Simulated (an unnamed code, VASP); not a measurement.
# Pd in VASP and in the unnamed code

```
CELL_PARAMETERS angstrom
-3.04602 3.46773 1.37476
3.46773 -3.04602 1.37476
1.96001 1.96001 -0.60238
ATOMIC_POSITIONS crystal
Pd 0.00797 0.99203 0.00000
Pd 0.74203 0.25797 0.50000
```

Alike in both runs: task single point; functional revPBE; k mesh 14 × 14 × 13; occupations fermi-dirac, width 0.05 eV; collinear spin.

|  | VASP | unnamed code |
| --- | --- | --- |
| version | VASP 6.6.1 | unnamed code |
| potentials or method | VASP PAW PBE potentials, release 64 (Pd) | plane waves (420 eV) with PAW, scalar-relativistic |
| plane-wave cutoff (eV) | 520 | 420 |
| valence electrons in the cell | 20 | 36 |

```csv
,VASP,unnamed code,unnamed code less VASP
pressure (GPa),-11.5,-11.4,+0.11
"traceless stress, the component that is largest in VASP (GPa)",0.53,0.52,-0.002
net moment per atom (μB),0.00,0.00,0.000
```

VASP's potentials were made for PBE, not for revPBE. VASP's potentials hold 20 valence electrons a cell and the unnamed code's 36, so a difference there can come from the potentials and not from the codes. The unnamed code's warnings: seeded moment not kept.

Cost of the runs:

- unnamed code: 29 s of wall time on 2 threads of an Intel Xeon Gold 6455B (Sapphire Rapids), started by `dft run input.yaml --threads 2 --pin off --max-ram 5120MiB --backend cpu --events-out ev --progress --plain --runs-dir out`.

Each time is that of a single run on a host shared with other jobs, which can slow it. A run may also have computed things that aren't shown. The unnamed code was a development build.
